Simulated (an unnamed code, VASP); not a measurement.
GaN: VASP and the unnamed code over several settings

```
CELL_PARAMETERS angstrom
0.00000 2.13524 2.13524
2.13524 0.00000 2.13524
2.13524 2.13524 0.00000
ATOMIC_POSITIONS crystal
Ga 0.00000 0.00000 0.00000
N 0.50000 0.50000 0.50000
```

Single points on this cell with VASP 6.6.1 and the unnamed code. Each row is one pair of runs. Alike in all rows: smearing: fermi-dirac, width 0.05 eV.

```tsv
level	spin	k mesh	VASP's potentials, cutoff	unnamed code's potentials, cutoff	pressure (GPa), VASP	pressure (GPa), the unnamed code
HSE06	off	6 × 6 × 6	VASP PAW PBE potentials, release 64 (Ga_d, N), 520 eV	unnamed-code PAW, 420 eV	?	-10.0
r2SCAN	off	11 × 11 × 11	VASP PAW PBE potentials, release 64 (Ga_d, N_h), 1460 eV	unnamed-code PAW, 500 eV	-7.6	-8.5
PBE0	non-collinear, zero start, SOC	5 × 5 × 5	VASP PAW PBE potentials, release 64 (Ga_d, N), 520 eV	unnamed-code PAW, 420 eV	-9.5	-10.3
```

**Question.** Fill in what VASP gave in row 1.

**Answer.** Pressure (GPa): -9.0.

The k mesh is coarse in some rows, so the values compare programs but aren't converged. Noted on the unnamed code's runs: odd divisions of the mesh miss points on the zone boundary, where band edges often lie, so the gap on the mesh can be too wide.

The unnamed code was a development build.
